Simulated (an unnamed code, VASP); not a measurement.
## Two plane-wave programs on Ca7MoO8

```
Mo Ca O
1.0
     0.00000    4.81500    4.81500
     4.81500    0.00000    4.81500
     4.81500    4.81500    0.00000
Mo Ca O
1 7 8
Cartesian
  4.8150 4.8150 0.0000
  2.4075 2.4075 0.0000
  2.4075 0.0000 2.4075
  4.8150 2.4075 2.4075
  0.0000 2.4075 2.4075
  2.4075 4.8150 2.4075
  2.4075 2.4075 4.8150
  4.8150 4.8150 4.8150
  2.4075 2.4075 2.4075
  4.8150 4.8150 2.3308
  4.8150 2.3308 4.8150
  7.2992 4.8150 4.8150
  2.3308 4.8150 4.8150
  4.8150 7.2992 4.8150
  4.8150 4.8150 7.2992
  7.2225 7.2225 7.2225
```

Alike in both runs: task single point; functional PBEsol; k mesh 3 × 3 × 3; occupations gaussian, width 0.05 eV; collinear spin; Hubbard terms Mo d U = 2.0 eV.

```csv
,VASP,unnamed code
version,VASP 6.6.1,unnamed code
potentials or method,"VASP PAW PBE potentials, release 64 (Mo_sv, Ca_sv, O)","scalar-relativistic, plane waves, PAW"
plane-wave cutoff (eV),520,420
valence electrons in the cell,132,132
```

|  | VASP | unnamed code | unnamed code less VASP |
| --- | --- | --- | --- |
| pressure (GPa) | -7.9 | -7.8 | +0.04 |
| rms of the force components (eV/Å) | 0.005 | 0.118 | +0.1131 |
| net moment per atom (μB) | 0.12 | 0.12 | 0.000 |
| size of the moment on the site where the two differ most (μB) | 1.92 | 1.24 | -0.683 |

VASP's potentials were made for PBE, not for PBEsol. Site moments also hang on the region over which each program counts them. The programs project onto different local orbitals, so the same U acts differently, and such runs can settle in different states. Atom by atom the forces differ by 0.123 eV/Å (rms over components). The unnamed code's warnings: reached outside group.

The k mesh is coarse, so the values compare programs but aren't converged.

How long it took:

|  | VASP | unnamed code |
| --- | --- | --- |
| wall time | not given | 241 s |
| run on | 1 core | 4 threads |
| processor | Intel Xeon Platinum 8488C (Sapphire Rapids) | Intel Xeon Platinum 8259CL (Skylake/Cascade Lake) |
| launch command | `mpirun -np 1 vasp_std > vasp.out` | `dft run input.yaml --threads 4 --pin off --max-ram 8192MiB --backend cpu --events-out ev --progress --plain --runs-dir out` |

Each run was timed once on a shared host, so it is rough. A time includes anything else that the run computed. The unnamed code was a development build. These times show the scale of the cost.
